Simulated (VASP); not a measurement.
# SrO (Fm-3m) in VASP: relaxation of volume and atoms at fixed shape with PBE

Aim: the relaxation of volume and atoms at fixed shape of SrO with PBE.

Everything below comes from runs of VASP 6.6.1. Logs are shortened: lines on timing, memory, paths and dates and some standing lists are left out, and cuts for length are marked.

## Step 1: The cell of the first run

It takes space group Fm-3m (No. 225, cubic). The conventional cell has a = 5.133 Å, b = 5.133 Å, c = 5.133 Å, α = 90.00°, β = 90.00°, γ = 90.00°. Within 3.4 Å of Sr (site symmetry m-3m) lie 6 O at 2.57 Å. Within 3.4 Å of O (site symmetry m-3m) lie 6 Sr at 2.57 Å.

## Step 2: Relaxation of volume and atoms at fixed shape, PBE

Input file INCAR:

```
PREC     = Accurate       # precision mode
ENCUT    = 600            # plane-wave cutoff, eV
EDIFF    = 1E-7           # SCF threshold, eV
ISMEAR   = 0              # smearing method
SIGMA    = 0.01           # smearing width, eV
LREAL    = False          # projectors in reciprocal space
LASPH    = True           # aspherical terms in the spheres
NELM     = 120            # most SCF steps
ALGO     = Normal         # electronic algorithm
ISIF     = 8              # what is computed and relaxed
LWAVE    = False          # write WAVECAR
LCHARG   = False          # write CHGCAR
GGA      = PE             # functional
IBRION   = 2              # ionic algorithm
NSW      = 80             # ionic steps
EDIFFG   = -0.01          # ionic threshold
GGA_COMPAT= False        
NELMIN   = 4
```

Input file KPOINTS:

```
Automatic mesh
0
Gamma
  8 8 8
```

Input file POSCAR:

```
SrO
1.0
    0.0000000000      2.5663000000      2.5663000000
    2.5663000000      0.0000000000      2.5663000000
    2.5663000000      2.5663000000      0.0000000000
Sr O
1 1
Direct
    0.5000000000      0.5000000000      0.5000000000
    0.0000000000      0.0000000000      0.0000000000
```

Potentials or basis: VASP PAW PBE potentials, release 64 (Sr_sv, O).

Run with:

```
$ cat potpaw_PBE.64/Sr_sv/POTCAR potpaw_PBE.64/O/POTCAR > POTCAR
$ mpirun -np 1 vasp_std > vasp.out
```

OUTCAR:

```text
PREC = Accurate
   ENCUT = 600
   EDIFF = 1E-7
   ISMEAR = 0
   LREAL = False
   LASPH = True
   NELM = 120
   ISIF = 8
   GGA = PE
   IBRION = 2
   NSW = 80
   EDIFFG = -0.01
   NELMIN = 4

 ion  position               nearest neighbor table
   1  0.500  0.500  0.500-   2 2.57   2 2.57   2 2.57   2 2.57   2 2.57   2 2.57
   2  0.000  0.000  0.000-   1 2.57   1 2.57   1 2.57   1 2.57   1 2.57   1 2.57

  LATTYP: Found a face centered cubic cell.
 ALAT       =     5.1326000000

  Lattice vectors:

 A1 = (   0.0000000000,   2.5663000000,   2.5663000000)
 A2 = (   2.5663000000,   0.0000000000,   2.5663000000)
 A3 = (   2.5663000000,   2.5663000000,   0.0000000000)

Analysis of symmetry for initial positions (statically):
=====================================================================
 Subroutine PRICEL returns:
 Original cell was already a primitive cell.

 Routine SETGRP: Setting up the symmetry group for a
 face centered cubic supercell.

 Subroutine GETGRP returns: Found 48 space group operations
 (whereof 48 operations were pure point group operations)
 out of a pool of 48 trial point group operations.

The static configuration has the point symmetry O_h .

Analysis of symmetry for dynamics (positions and initial velocities):
=====================================================================
 Subroutine PRICEL returns:
 Original cell was already a primitive cell.

 Routine SETGRP: Setting up the symmetry group for a
 face centered cubic supercell.

 Subroutine GETGRP returns: Found 48 space group operations
 (whereof 48 operations were pure point group operations)
 out of a pool of 48 trial point group operations.

The dynamic configuration has the point symmetry O_h .

 Subroutine INISYM returns: Found 48 space group operations
 (whereof 48 operations are pure point group operations),
 and found     1 'primitive' translations

----------------------------------------------------------------------------------------

                                     Primitive cell

  volume of cell :      33.8028

  direct lattice vectors                    reciprocal lattice vectors
     0.000000000  2.566300000  2.566300000    -0.194833028  0.194833028  0.194833028
     2.566300000  0.000000000  2.566300000     0.194833028 -0.194833028  0.194833028
     2.566300000  2.566300000  0.000000000     0.194833028  0.194833028 -0.194833028

  length of vectors
     3.629296265  3.629296265  3.629296265     0.337460704  0.337460704  0.337460704

  position of ions in fractional coordinates (direct lattice)
     0.500000000  0.500000000  0.500000000
     0.000000000  0.000000000  0.000000000

  ion indices of the primitive-cell ions
   primitive index   ion index
                 1           1
                 2           2

----------------------------------------------------------------------------------------

 KPOINTS: Automatic mesh

Automatic generation of k-mesh.
 Grid dimensions read from file:
 generate k-points for:    8    8    8

 Generating k-lattice:

  Cartesian coordinates                     Fractional coordinates (reciprocal lattice)
    -0.024354129  0.024354129  0.024354129     0.125000000  0.000000000  0.000000000
     0.024354129 -0.024354129  0.024354129     0.000000000  0.125000000  0.000000000
     0.024354129  0.024354129 -0.024354129     0.000000000  0.000000000  0.125000000

  Length of vectors
     0.042182588  0.042182588  0.042182588

  Shift w.r.t. Gamma in fractional coordinates (k-lattice)
     0.000000000  0.000000000  0.000000000

 Subroutine IBZKPT returns following result:
 ===========================================

 Found     29 irreducible k-points:

 Following reciprocal coordinates:
            Coordinates               Weight
  0.000000  0.000000  0.000000      1.000000
  0.125000  0.000000  0.000000      8.000000
  0.250000  0.000000  0.000000      8.000000
  0.375000  0.000000  0.000000      8.000000
  0.500000  0.000000  0.000000      4.000000
  0.125000  0.125000  0.000000      6.000000
[... 16 lines left out ...]
  0.500000  0.250000  0.125000     48.000000
 -0.375000  0.250000  0.125000     24.000000
 [... further k-points ...]
   k-points           NKPTS =     29   k-points in BZ     NKDIM =     29   number of bands    NBANDS=     12
   number of dos      NEDOS =    301   number of ions     NIONS =      2
   total plane-waves  NPLWV =  27000
   dimension x,y,z NGX =    30 NGY =   30 NGZ =   30
   dimension x,y,z NGXF=    60 NGYF=   60 NGZF=   60
   ions per type =               1   1
   NGX,Y,Z   is equivalent  to a cutoff of  13.74, 13.74, 13.74 a.u.
   NGXF,Y,Z  is equivalent  to a cutoff of  27.48, 27.48, 27.48 a.u.
 SYSTEM =  unknown system
   PREC   = accura    normal or accurate (medium, high low for compatibility)
   ISTART =      0    job   : 0-new  1-cont  2-samecut
   ICHARG =      2    charge: 1-file 2-atom 10-const
   ISPIN  =      1    spin polarized calculation?
   LNONCOLLINEAR =      F non collinear calculations
   LSORBIT =      F    spin-orbit coupling
   LASPH  =      T    aspherical Exc in radial PAW
   ENCUT  =  600.0 eV  44.10 Ry    6.64 a.u.   7.25  7.25  7.25*2*pi/ulx,y,z
   NELM   =    120;   NELMIN=  4; NELMDL= -5     # of ELM steps
   EDIFF  = 0.1E-06   stopping-criterion for ELM
   LREAL  =      F    real-space projection
   EDIFFG = -.1E-01   stopping-criterion for IOM
   NSW    =     80    number of steps for IOM
   IBRION =      2    ionic relax: 0-MD 1-quasi-New 2-CG
   NFREE  =      1    steps in history (QN), initial steepest desc. (CG)
   ISIF   =      8    stress and relaxation
   ISYM   =      2    0-nonsym 1-usesym 2-fastsym
   POTIM  = 0.5000    time-step for ionic-motion
   TEBEG  =    0.0;   TEEND  =   0.0 temperature during run
   PSTRESS=    0.0 pullay stress
   NELECT =      16.0000    total number of electrons
   NUPDOWN=      -1.0000    fix difference up-down
   EMIN   =  10.00;   EMAX   =-10.00  energy-range for DOS
   EFERMI =   0.00;   METHOD = LEGACY
   ISMEAR =     0;   SIGMA  =   0.01  broadening in eV -4-tet -1-fermi 0-gaus
   EFERMI_NEDOS =   21; number of points for ismear=-14 and -15
   IALGO  =     38    algorithm
   IMIX   =      4    mixing-type and parameters
     AMIX     =   0.40;   BMIX     =  1.00
     AMIX_MAG =   1.60;   BMIX_MAG =  1.00
  volume/ion in A,a.u.               =      16.90       114.06
  Fermi-wavevector in a.u.,A,eV,Ry     =   1.275843  2.410995 22.147245  1.627777
  Thomas-Fermi vector in A             =   2.408533
   LORBIT       =      0    0 simple, 1 ext, 2 COOP (PROOUT), +10 PAW based schemes
   GGA     = PE    functional components
   LHFCALC =     F    Hartree Fock is set to
   AEXX    =    0.0000 exact exchange contribution
   IVDW    =     0    specifies the selected vdW correction
   LEPSILON=     F    determine dielectric tensor
   LRPA    =     F    only Hartree local field effects (RPA)
 conjugate gradient relaxation of ions
 non-spin polarized calculation
 Gauss-broadening in eV      SIGMA  =   0.01
  energy-cutoff  :      600.00
  volume of cell :       33.80
 maximum number of plane-waves:      1158
 NGX is ok and might be reduce to    30

--------------------------------------- Ionic step        1  -------------------------------------------

 number of electron      15.9999997 magnetization

 Free energy of the ion-electron system (eV)
  ---------------------------------------------------
  ext. energy  EPLUGINS =         0.00000000
  ---------------------------------------------------
  free energy    TOTEN  =       -12.03869563 eV

  energy without entropy =      -12.03869563  energy(sigma->0) =      -12.03869563

 E-fermi :   1.8191     XC(G=0): -10.0520

 val. band max:        1.6882589744   @ k =   0.0000   0.0000   0.0000
 cond. band min:       4.9510537628   @ k =   0.5000   0.5000   0.0000
 fundamental gap:      3.2627947884
 Fermi energy:         1.8191456550

 k-point     1 :       0.0000    0.0000    0.0000
  band No.  band energies     occupation
      1     -30.6809      2.00000
      2     -13.4088      2.00000
      3     -12.3129      2.00000
      4     -12.3129      2.00000
      5     -12.3129      2.00000
      6       1.6883      2.00000
      7       1.6883      2.00000
      8       1.6883      2.00000
      9       5.7119      0.00000
     10       7.9120      0.00000
     11       7.9120      0.00000
     12       7.9120      0.00000

 k-point     2 :       0.1250    0.0000    0.0000
  band No.  band energies     occupation
      1     -30.6605      2.00000
      2     -13.7763      2.00000
      3     -12.3253      2.00000
      4     -12.3253      2.00000
      5     -11.9954      2.00000
      6       1.2350      2.00000
      7       1.4892      2.00000
      8       1.4892      2.00000
      9       6.4107      0.00000
     10       7.7634      0.00000
     11       8.2195      0.00000
     12       8.2195      0.00000
[... 379 lines left out ...]
 VOLUME and BASIS-vectors are now :
 -----------------------------------------------------------------------------
  energy-cutoff  :      600.00
  volume of cell :       35.82
      direct lattice vectors                 reciprocal lattice vectors
     0.000000000  2.616304759  2.616304759    -0.191109235  0.191109235  0.191109235
     2.616304759  0.000000000  2.616304759     0.191109235 -0.191109235  0.191109235
     2.616304759  2.616304759  0.000000000     0.191109235  0.191109235 -0.191109235

 POSITION                                       TOTAL-FORCE (eV/Angst)
 -----------------------------------------------------------------------------------
      2.61630      2.61630      2.61630         0.000000      0.000000      0.000000
      0.00000      2.61630      2.61630        -0.000000     -0.000000     -0.000000
 -----------------------------------------------------------------------------------
    total drift:                                0.000000      0.000000      0.000000

  FREE ENERGIE OF THE ION-ELECTRON SYSTEM (eV)
  ---------------------------------------------------
  free  energy   TOTEN  =       -12.0526880300 eV

  energy  without entropy=      -12.0526880300  energy(sigma->0) =      -12.05268803

--------------------------------------- Ionic step        3  -------------------------------------------

 number of electron      16.0000001 magnetization

 Free energy of the ion-electron system (eV)
  ---------------------------------------------------
  ext. energy  EPLUGINS =         0.00000000
  ---------------------------------------------------
  free energy    TOTEN  =       -12.05514909 eV

  energy without entropy =      -12.05514909  energy(sigma->0) =      -12.05514909

 E-fermi :   1.6501     XC(G=0):  -9.8576

 val. band max:        1.4965661003   @ k =   0.0000   0.0000   0.0000
 cond. band min:       4.7798192863   @ k =   0.5000   0.5000   0.0000
 fundamental gap:      3.2832531860
 Fermi energy:         1.6501471899

 k-point     1 :       0.0000    0.0000    0.0000
  band No.  band energies     occupation
      1     -31.0207      2.00000
      2     -13.5485      2.00000
      3     -12.6936      2.00000
      4     -12.6936      2.00000
      5     -12.6936      2.00000
      6       1.4966      2.00000
      7       1.4966      2.00000
      8       1.4966      2.00000
      9       5.2285      0.00000
     10       7.6269      0.00000
     11       7.6269      0.00000
     12       7.6269      0.00000

 k-point     2 :       0.1250    0.0000    0.0000
  band No.  band energies     occupation
      1     -31.0037      2.00000
      2     -13.9224      2.00000
      3     -12.7049      2.00000
      4     -12.7049      2.00000
      5     -12.3625      2.00000
      6       1.0533      2.00000
      7       1.3123      2.00000
      8       1.3123      2.00000
      9       5.9137      0.00000
     10       7.4797      0.00000
     11       7.9201      0.00000
     12       7.9201      0.00000
[... 343 lines left out ...]
 VOLUME and BASIS-vectors are now :
 -----------------------------------------------------------------------------
  energy-cutoff  :      600.00
  volume of cell :       35.23
      direct lattice vectors                 reciprocal lattice vectors
     0.000000000  2.601970273  2.601970273    -0.192162072  0.192162072  0.192162072
     2.601970273  0.000000000  2.601970273     0.192162072 -0.192162072  0.192162072
     2.601970273  2.601970273  0.000000000     0.192162072  0.192162072 -0.192162072

 POSITION                                       TOTAL-FORCE (eV/Angst)
 -----------------------------------------------------------------------------------
      2.60197      2.60197      2.60197         0.000000      0.000000      0.000000
      0.00000      0.00000      0.00000        -0.000000     -0.000000     -0.000000
 -----------------------------------------------------------------------------------
    total drift:                               -0.000000      0.000000      0.000000

  FREE ENERGIE OF THE ION-ELECTRON SYSTEM (eV)
  ---------------------------------------------------
  free  energy   TOTEN  =       -12.0551490897 eV

  energy  without entropy=      -12.0551490897  energy(sigma->0) =      -12.05514909

 reached required accuracy - stopping structural energy minimisation
```

Run time: 47 s. Hardware: 1 thread of Intel Xeon 8481C, shared host; peak memory 0.18 GiB.

What came out:

```
Free energy                           : -12.0551 eV
Relaxed volume                        : 17.62 Å³/atom
Relaxed cell                          : a = 3.680 Å, b = 3.680 Å, c = 3.680 Å, α = 60.00°, β = 60.00°, γ = 60.00°
Space group after relaxing (to 0.1 Å) : Fm-3m (No. 225)
Energy gained by relaxing             : 8.2 meV/atom
Ionic steps                           : 3
Pressure after relaxing               : 0.0 GPa
Band gap on the k mesh                : 3.28 eV (least direct gap 3.39 eV)
```

The path:
| step | energy change (eV) | largest force (eV/Å) | pressure (GPa) | volume (Å³) |
| --- | --- | --- | --- | --- |
| 1 | 0.0000 | 0.0000 | 3.83 | 33.80 |
| 2 | -0.0140 | 0.0000 | -1.33 | 35.82 |
| 3 | -0.0165 | 0.0000 | 0.01 | 35.23 |

Final structure:
```yaml
crystal:
  lattice:
    - [0.00000, 2.60197, 2.60197]
    - [2.60197, 0.00000, 2.60197]
    - [2.60197, 2.60197, 0.00000]
  atoms:
    - { symbol: Sr, position: [0.50000, 0.50000, 0.50000] }
    - { symbol: O, position: [0.00000, 0.00000, 0.00000] }
```

Levels at points of the mesh, in eV from the valence-band top:
```
           k point  band 4  band 5  band 6  band 7  band 8  band 9  band 10  band 11  band 12
(0.00, 0.00, 0.00)  -14.19  -14.19    0.00    0.00    0.00    3.73     6.13     6.13     6.13
(0.50, 0.00, 0.00)  -14.27  -13.01   -2.10   -1.07   -1.07    6.40     8.17     8.64     8.64
(0.50, 0.50, 0.00)  -14.52  -14.52   -0.49   -0.11   -0.11    3.28     7.53     9.94    10.06
```

A k mesh can miss the band edges. Zero-point motion and thermal expansion aren't in these numbers.
